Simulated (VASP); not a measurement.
# Ti20Si in VASP: single point with PBE+D3(BJ)

Aim: the single point of Ti20Si with PBE+D3(BJ).

Everything below comes from runs of VASP 6.6.1. Logs are shortened: lines on timing, memory, paths and dates and some standing lists are left out, and cuts for length are marked.

## (1) The cell of the first run

The cell holds a slab with vacuum, 21 atoms: a = 5.772 Å, b = 5.772 Å, c = 26.514 Å, α = 90.00°, β = 90.00°, γ = 120.00°.

## (2) Single point, PBE+D3(BJ)

The input, INCAR:

```
SYSTEM = Ti20Si
  ALGO = Normal
  DIPOL = 0.5 0.5 0.338
  EDIFF = 1E-6
  ENCUT = 450
  GGA = PE
  GGA_COMPAT = .False.
  IDIPOL = 3
  ISIF = 2
  ISMEAR = 0
  IVDW = 12
  KPAR = 8
  LASPH = .True.
  LCHARG = .False.
  LDIPOL = .True.
  LREAL = .False.
  LWAVE = .False.
  NBANDS = 138
  NELM = 120
  NELMDL = -8
  PREC = Accurate
  SIGMA = 0.1
```

The input, KPOINTS:

```
k-points
0
Gamma
  6 6 1
  0 0 0
```

The input, POSCAR:

```
Ti20Si
1.0
    5.7723543927      0.0000000000      0.0000000000
   -2.8861771964      4.9990055437      0.0000000000
    0.0000000000      0.0000000000     26.5136814217
Ti Si
20 1
Direct
    0.3333333333      0.1666666667      0.1508655074
    0.3333333333      0.6666666667      0.1508655074
    0.8333333333      0.1666666667      0.1508655074
    0.8333333333      0.6666666667      0.1508655074
    0.1666666667      0.3333333333      0.2371222826
    0.1666666667      0.8333333333      0.2371222826
    0.6666666667      0.3333333333      0.2371222826
    0.6666666667      0.8333333333      0.2371222826
    0.3333333333      0.1666666667      0.3246428121
    0.3333333333      0.6666666667      0.3246428121
    0.8333333333      0.1666666667      0.3246428121
    0.8333333333      0.6666666667      0.3246428121
    0.1666666667      0.3333333333      0.4130984835
    0.1666666667      0.8333333333      0.4130984835
    0.6666666667      0.3333333333      0.4130984835
    0.6666666667      0.8333333333      0.4130984835
    0.3333333333      0.1666666667      0.4946005503
    0.3333333333      0.6666666667      0.4946005503
    0.8333333333      0.1666666667      0.4946005503
    0.8333333333      0.6666666667      0.4946005503
    0.3333333333      0.4166666667      0.6228362316
```

Potentials or basis: VASP PAW PBE potentials, release 64 (Ti_sv, Si).

Run with:

```console
$ cat potpaw_PBE.64/Ti_sv/POTCAR potpaw_PBE.64/Si/POTCAR > POTCAR
$ mpirun -np 8 vasp_std > vasp.out
```

OUTCAR:

```text
SYSTEM = Ti20Si
   EDIFF = 1E-6
   ENCUT = 450
   GGA = PE
   ISIF = 2
   ISMEAR = 0
   IVDW = 12
   LASPH = .True.
   LREAL = .False.
   NELM = 120
   NELMDL = -8
   PREC = Accurate
 IVDW          = 12

 ion  position               nearest neighbor table
   1  0.333  0.167  0.151-   5 2.83   7 2.83   6 2.83   4 2.89   4 2.89   3 2.89   3 2.89   2 2.89
                             2 2.89
   2  0.333  0.667  0.151-   6 2.83   8 2.83   5 2.83   3 2.89   3 2.89   4 2.89   4 2.89   1 2.89
                             1 2.89
   3  0.833  0.167  0.151-   7 2.83   5 2.83   8 2.83   2 2.89   2 2.89   1 2.89   1 2.89   4 2.89
                             4 2.89
   4  0.833  0.667  0.151-   8 2.83   6 2.83   7 2.83   1 2.89   1 2.89   2 2.89   2 2.89   3 2.89
                             3 2.89
   5  0.167  0.333  0.237-   1 2.83   3 2.83   2 2.83   9 2.86  11 2.86  10 2.86   8 2.89   8 2.89
                             7 2.89   7 2.89   6 2.89   6 2.89
   6  0.167  0.833  0.237-   2 2.83   4 2.83   1 2.83  10 2.86  12 2.86   9 2.86   7 2.89   7 2.89
                             8 2.89   8 2.89   5 2.89   5 2.89
   7  0.667  0.333  0.237-   3 2.83   1 2.83   4 2.83  11 2.86   9 2.86  12 2.86   6 2.89   6 2.89
                             5 2.89   5 2.89   8 2.89   8 2.89
   8  0.667  0.833  0.237-   4 2.83   2 2.83   3 2.83  12 2.86  10 2.86  11 2.86   5 2.89   5 2.89
                             6 2.89   6 2.89   7 2.89   7 2.89
   9  0.333  0.167  0.325-   5 2.86   7 2.86   6 2.86  13 2.88  15 2.88  14 2.88  12 2.89  12 2.89
[... 8 lines left out ...]
                            15 2.89  15 2.89  14 2.89  14 2.89
  14  0.167  0.833  0.413-  18 2.73  20 2.73  17 2.73  10 2.88  12 2.88   9 2.88  15 2.89  15 2.89
                            16 2.89  16 2.89  13 2.89  13 2.89
  15  0.667  0.333  0.413-  19 2.73  17 2.73  20 2.73  11 2.88   9 2.88  12 2.88  14 2.89  14 2.89
                            13 2.89  13 2.89  16 2.89  16 2.89
  16  0.667  0.833  0.413-  20 2.73  18 2.73  19 2.73  12 2.88  10 2.88  11 2.88  13 2.89  13 2.89
                            14 2.89  14 2.89  15 2.89  15 2.89
  17  0.333  0.167  0.495-  13 2.73  15 2.73  14 2.73  20 2.89  20 2.89  19 2.89  19 2.89  18 2.89
                            18 2.89
  18  0.333  0.667  0.495-  14 2.73  16 2.73  13 2.73  19 2.89  19 2.89  20 2.89  20 2.89  17 2.89
                            17 2.89
  19  0.833  0.167  0.495-  15 2.73  13 2.73  16 2.73  18 2.89  18 2.89  17 2.89  17 2.89  20 2.89
                            20 2.89
  20  0.833  0.667  0.495-  16 2.73  14 2.73  15 2.73  17 2.89  17 2.89  18 2.89  18 2.89  19 2.89
                            19 2.89
  21  0.333  0.417  0.623-

  LATTYP: Found a hexagonal cell.
 ALAT       =     5.7723543927
 C/A-ratio  =     4.5932178827

  Lattice vectors:

 A1 = (   5.7723543927,   0.0000000000,   0.0000000000)
 A2 = (  -2.8861771964,   4.9990055437,   0.0000000000)
 A3 = (   0.0000000000,   0.0000000000,  26.5136814217)

Analysis of symmetry for initial positions (statically):
=====================================================================
 Subroutine PRICEL returns:
 Original cell was already a primitive cell.

 Routine SETGRP: Setting up the symmetry group for a
 hexagonal supercell.

 Subroutine GETGRP returns: Found  2 space group operations
 (whereof  1 operations were pure point group operations)
 out of a pool of 24 trial point group operations.

The static configuration has the point symmetry C_1 .
 The point group associated with its full space group is C_1h.

Analysis of symmetry for dynamics (positions and initial velocities):
=====================================================================
 Subroutine PRICEL returns:
 Original cell was already a primitive cell.

 Routine SETGRP: Setting up the symmetry group for a
 hexagonal supercell.

 Subroutine GETGRP returns: Found  2 space group operations
 (whereof  1 operations were pure point group operations)
 out of a pool of 24 trial point group operations.

The dynamic configuration has the point symmetry C_1 .
 The point group associated with its full space group is C_1h.

 Subroutine INISYM returns: Found  2 space group operations
 (whereof  1 operations are pure point group operations),
 and found     1 'primitive' translations

----------------------------------------------------------------------------------------

                                     Primitive cell

  volume of cell :     765.0796

  direct lattice vectors                    reciprocal lattice vectors
     5.772354393  0.000000000  0.000000000     0.173239537  0.100019893  0.000000000
    -2.886177196  4.999005544  0.000000000     0.000000000  0.200039786  0.000000000
     0.000000000  0.000000000 26.513681422     0.000000000  0.000000000  0.037716377

  length of vectors
     5.772354393  5.772354393 26.513681422     0.200039786  0.200039786  0.037716377

  position of ions in fractional coordinates (direct lattice)
     0.333333333  0.166666667  0.150865507
     0.333333333  0.666666667  0.150865507
     0.833333333  0.166666667  0.150865507
     0.833333333  0.666666667  0.150865507
     0.166666667  0.333333333  0.237122283
     0.166666667  0.833333333  0.237122283
[... 13 lines left out ...]
     0.833333333  0.666666667  0.494600550
     0.333333333  0.416666667  0.622836232

  ion indices of the primitive-cell ions
   primitive index   ion index
                 1           1
                 2           2
                 3           3
                 4           4
                 5           5
                 6           6
[... 13 lines left out ...]
                20          20
                21          21

----------------------------------------------------------------------------------------

 KPOINTS: k-points

Automatic generation of k-mesh.
 Grid dimensions read from file:
 generate k-points for:    6    6    1

 Generating k-lattice:

  Cartesian coordinates                     Fractional coordinates (reciprocal lattice)
     0.028873256  0.016669982  0.000000000     0.166666667  0.000000000  0.000000000
     0.000000000  0.033339964  0.000000000     0.000000000  0.166666667  0.000000000
     0.000000000  0.000000000  0.037716377     0.000000000  0.000000000  1.000000000

  Length of vectors
     0.033339964  0.033339964  0.037716377

  Shift w.r.t. Gamma in fractional coordinates (k-lattice)
     0.000000000  0.000000000  0.000000000

 Subroutine IBZKPT returns following result:
 ===========================================

 Found     13 irreducible k-points:

 Following reciprocal coordinates:
            Coordinates               Weight
  0.000000  0.000000  0.000000      1.000000
  0.166667  0.000000  0.000000      2.000000
  0.000000  0.166667  0.000000      4.000000
  0.333333  0.000000  0.000000      2.000000
  0.000000  0.333333  0.000000      4.000000
  0.500000  0.000000  0.000000      1.000000
  0.000000  0.500000  0.000000      2.000000
  0.166667  0.166667  0.000000      4.000000
 -0.166667  0.333333  0.000000      2.000000
  0.333333  0.166667  0.000000      4.000000
 -0.166667  0.500000  0.000000      4.000000
  0.500000  0.333333  0.000000      4.000000
  0.333333  0.333333  0.000000      2.000000
   k-points           NKPTS =     13   k-points in BZ     NKDIM =     13   number of bands    NBANDS=    138
   number of dos      NEDOS =    301   number of ions     NIONS =     21
   total plane-waves  NPLWV = 307200
   dimension x,y,z NGX =    40 NGY =   40 NGZ =  192
   dimension x,y,z NGXF=    80 NGYF=   80 NGZF=  384
   ions per type =              20   1
   NGX,Y,Z   is equivalent  to a cutoff of  11.52, 11.52, 12.04 a.u.
   NGXF,Y,Z  is equivalent  to a cutoff of  23.04, 23.04, 24.08 a.u.
 SYSTEM =  Ti20Si
   PREC   = accura    normal or accurate (medium, high low for compatibility)
   ISTART =      0    job   : 0-new  1-cont  2-samecut
   ICHARG =      2    charge: 1-file 2-atom 10-const
   ISPIN  =      1    spin polarized calculation?
   LNONCOLLINEAR =      F non collinear calculations
   LSORBIT =      F    spin-orbit coupling
   LASPH  =      T    aspherical Exc in radial PAW
   ENCUT  =  450.0 eV  33.07 Ry    5.75 a.u.   9.98  9.98 45.86*2*pi/ulx,y,z
   NELM   =    120;   NELMIN=  2; NELMDL= -8     # of ELM steps
   EDIFF  = 0.1E-05   stopping-criterion for ELM
   LREAL  =      F    real-space projection
   EDIFFG = 0.1E-04   stopping-criterion for IOM
   NSW    =      0    number of steps for IOM
   IBRION =     -1    ionic relax: 0-MD 1-quasi-New 2-CG
   NFREE  =      0    steps in history (QN), initial steepest desc. (CG)
   ISIF   =      2    stress and relaxation
   ISYM   =      2    0-nonsym 1-usesym 2-fastsym
   POTIM  = 0.5000    time-step for ionic-motion
   TEBEG  =    0.0;   TEEND  =   0.0 temperature during run
   PSTRESS=    0.0 pullay stress
   NELECT =     244.0000    total number of electrons
   NUPDOWN=      -1.0000    fix difference up-down
   EMIN   =  10.00;   EMAX   =-10.00  energy-range for DOS
   EFERMI =   0.00;   METHOD = LEGACY
   ISMEAR =     0;   SIGMA  =   0.10  broadening in eV -4-tet -1-fermi 0-gaus
   EFERMI_NEDOS =   21; number of points for ismear=-14 and -15
   IALGO  =     38    algorithm
   IMIX   =      4    mixing-type and parameters
     AMIX     =   0.40;   BMIX     =  1.00
     AMIX_MAG =   1.60;   BMIX_MAG =  1.00
  volume/ion in A,a.u.               =      36.43       245.86
  Fermi-wavevector in a.u.,A,eV,Ry     =   1.118500  2.113658 17.021456  1.251042
  Thomas-Fermi vector in A             =   2.255131
   LORBIT       =      0    0 simple, 1 ext, 2 COOP (PROOUT), +10 PAW based schemes
   GGA     = PE    functional components
   LHFCALC =     F    Hartree Fock is set to
   AEXX    =    0.0000 exact exchange contribution
   IVDW    =    12    specifies the selected vdW correction
   LEPSILON=     F    determine dielectric tensor
   LRPA    =     F    only Hartree local field effects (RPA)
 non-spin polarized calculation
 Gauss-broadening in eV      SIGMA  =   0.10
  energy-cutoff  :      450.00
  volume of cell :      765.08
 maximum number of plane-waves:     16668
   NGX = 19   NGY = 19   NGZ = 91

 dipolmoment           0.000000      0.000000      0.003993 electrons x Angstroem

 number of electron     244.0000045 magnetization

 dipolmoment           0.000000      0.000000     -0.043049 electrons x Angstroem

 Free energy of the ion-electron system (eV)
  ---------------------------------------------------
  ext. energy  EPLUGINS =         0.00000000
  ---------------------------------------------------
  free energy    TOTEN  =      -151.88802413 eV

  energy without entropy =     -151.71571211  energy(sigma->0) =     -151.80186812

 E-fermi :   1.7232     XC(G=0):  -6.3412

 val. band max:        1.7098867940   @ k =   0.3333   0.0000   0.0000
 cond. band min:       1.7237670481   @ k =   0.0000   0.3333   0.0000
 fundamental gap:      0.0138802541
 Fermi energy:         1.7231673118

 k-point     1 :       0.0000    0.0000    0.0000
  band No.  band energies     occupation
      1     -55.2112      2.00000
      2     -55.1556      2.00000
      3     -55.1224      2.00000
      4     -55.0993      2.00000
      5     -55.0950      2.00000
      6     -55.0606      2.00000
[... 1770 lines left out ...]
    133       1.9604      0.00080
    134       2.0148      0.00004
 [bands above 134 left out]

------------------------ aborting loop because EDIFF is reached ----------------------------------------

 vacuum level on the upper side and lower side of the slab       (xc-potential included)        -0.350         0.020

 Edisp (eV)  -10.33093

 E8    (eV) :    -5.0126

  FORCE on cell =-STRESS in cart. coord.  units (eV):
  Direction    XX          YY          ZZ          XY          YZ          ZX
  --------------------------------------------------------------------------------------
  -------------------------------------------------------------------------------------
  Total      -6.05457    -6.41023   -12.56158     0.30801    -0.04576    -0.07926
  in kB     -12.67908   -13.42387   -26.30560     0.64501    -0.09583    -0.16599
  external pressure =      -17.47 kB  Pullay stress =        0.00 kB

 VOLUME and BASIS-vectors are now :
 -----------------------------------------------------------------------------
  energy-cutoff  :      450.00
  volume of cell :      765.08
      direct lattice vectors                 reciprocal lattice vectors
     5.772354393  0.000000000  0.000000000     0.173239537  0.100019893  0.000000000
    -2.886177196  4.999005544  0.000000000     0.000000000  0.200039786  0.000000000
     0.000000000  0.000000000 26.513681422     0.000000000  0.000000000  0.037716377

 POSITION                                       TOTAL-FORCE (eV/Angst)
 -----------------------------------------------------------------------------------
      1.44309      0.83317      4.00000        -0.000089     -0.000491      0.480547
     -0.00000      3.33267      4.00000        -0.000469      0.000168      0.480547
      4.32927      0.83317      4.00000         0.001966      0.001135      0.480363
      2.88618      3.33267      4.00000         0.003026      0.001747      0.480881
      0.00000      1.66634      6.28698        -0.005291     -0.003055     -0.486649
     -1.44309      4.16584      6.28698        -0.004302     -0.002484     -0.474005
[... 13 lines left out ...]
      2.88618      3.33267     13.11368        -0.047958     -0.027689      0.633924
      0.72154      2.08292     16.51368        -0.024322     -0.014042     -2.339425
 -----------------------------------------------------------------------------------
    total drift:                               -0.000007      0.000004      0.003318

  FREE ENERGIE OF THE ION-ELECTRON SYSTEM (eV)
  ---------------------------------------------------
  free  energy   TOTEN  =      -162.2189566352 eV

  energy  without entropy=     -162.0466446168  energy(sigma->0) =     -162.13280063

 vacuum level on the upper side and lower side of the slab         5.801         6.168
```

It took 44 min on 8 MPI ranks of Intel Xeon Platinum 8259CL at 2.50GHz (Skylake/Cascade Lake), shared host; peak memory 1.1 GiB.

Results:

| Item | Value |
| --- | --- |
| Free energy | -162.2190 eV |
| Largest force | 2.340 eV/Å |
| Band gap on the k mesh | zero (bands 122 and 123 overlap by 0.78 eV) |
| Dispersion energy per atom | -0.492 eV |

Forces on the atoms (eV/Å):
```
Ti   0.000  0.000  0.481
Ti   0.000  0.000  0.481
Ti   0.002  0.001  0.480
Ti   0.003  0.002  0.481
Ti  -0.005 -0.003 -0.487
Ti  -0.004 -0.002 -0.474
Ti   0.000  0.001 -0.479
Ti   0.001 -0.001 -0.479
Ti   0.003  0.018  0.060
Ti   0.017 -0.006  0.060
Ti   0.006  0.004  0.042
Ti  -0.009 -0.005  0.050
Ti  -0.056 -0.033 -0.199
Ti  -0.018 -0.010 -0.281
Ti   0.017  0.024 -0.177
Ti   0.029  0.003 -0.177
Ti  -0.117  0.175  0.847
Ti   0.093 -0.189  0.847
Ti   0.112  0.065  0.630
Ti  -0.048 -0.028  0.634
Si  -0.024 -0.014 -2.339
```

Levels at points of the mesh, in eV from the Fermi level:
```csv
k point,band 119,band 120,band 121,band 122,band 123,band 124,band 125,band 126
"(0.00, 0.00, 0.00)",0.21,0.32,0.32,0.41,0.44,0.52,0.63,0.63
"(0.50, 0.00, 0.00)",-0.40,-0.35,-0.33,-0.33,-0.23,-0.08,-0.07,0.01
"(0.00, 0.50, 0.00)",-0.40,-0.34,-0.33,-0.32,-0.26,-0.08,-0.07,0.00
```
